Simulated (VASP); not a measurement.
Set up this calculation in VASP 6.6.1, as the native input.

```yaml
Task: single point
Functional: PBE
Potentials_or_basis: VASP PAW PBE potentials, release 64 (Al, Co)
Cutoff: 400 eV
k_mesh: 1 × 1 × 1, shifted
Occupations: fermi-dirac, width 0.1586 eV
Spin: no spin polarisation
Dipole_correction: no
Mended: yes
Further_INCAR_settings: LREAL = Auto; ALGO = Normal; EDIFF = 1e-06; NBANDS = 70; ISYM = -1
```

The structure of Al3Co2 lies in POSCAR:

```
Al3Co2
1.0
    6.8856700000      0.2998370000     -0.1355360000
    0.2998370000      6.3232090000      0.0556060000
   -0.1355360000      0.0556060000      6.4305730000
Al Co
12 8
Direct
    0.5327870705      0.3496981805      0.9513369200
    0.9222476858      0.6816066406      0.0427791339
    0.4883757104      0.3801198139      0.5391479963
    0.6982964102      0.7906874863      0.4141040517
    0.4901905638      0.9943144161      0.6800681091
    0.0509644497      0.4728863515      0.3877951777
    0.9275520916      0.9648665984      0.7537209092
    0.4510798364      0.7570444936      1.0897388678
    0.1668584891      1.0224826357      0.4609079413
    0.0166242937      0.2394309277      0.0680974144
    0.8852096337      0.3266593640      0.7079446190
    0.2230833472      0.6436676393      0.7695275432
    0.7263007601      0.9864631047      0.0765884521
    0.6790043197      0.6961075117      0.8184206563
    0.8424932330      0.1455427173      0.4068326593
    0.2874335782      0.4676966233      0.1315555953
    0.4239575576      0.1095871669      0.2736625193
    0.3684512469      0.6797186089      0.4260306158
    0.7034443434      0.4596563809      0.2609609408
    0.2024453170      0.2202965602      0.7751719509
```

One way to write it, as run:

INCAR

```
PREC     = Accurate       # precision mode
ENCUT    = 400            # plane-wave cutoff, eV
EDIFF    = 1E-6           # SCF threshold, eV
ISMEAR   = -1             # smearing method
SIGMA    = 0.1586         # smearing width, eV
LREAL    = Auto         
LASPH    = T              # aspherical terms in the spheres
NELM     = 120            # most SCF steps
ALGO     = Normal         # electronic algorithm
ISIF     = 2              # what is computed and relaxed
LWAVE    = F              # write WAVECAR
LCHARG   = T              # write CHGCAR
GGA      = PE             # functional
LELF     = T              # ELF
LVHAR    = T            
ISYM     = -1           
NBANDS   = 70             # bands
GGA_COMPAT= F
```

KPOINTS

```
explicit points
1
Reciprocal
  0.25000000   0.25000000   0.25000000 1
```

Potentials or basis: VASP PAW PBE potentials, release 64 (Al, Co).

Command:

```console
$ cat potpaw_PBE.64/Al/POTCAR potpaw_PBE.64/Co/POTCAR > POTCAR
$ mpirun -np 1 vasp_std > vasp.out
```

It gave:

* Pressure: 2.2 GPa
* Largest force: 4.410 eV/Å

Caveat: the atoms stand as in a frame of molecular dynamics; the run has no spin polarisation.

Run time: 35 s on 1 thread of Intel(R) Xeon(R) 6975P-C (Granite Rapids), with other jobs on the host, peak memory 0.26 GiB.
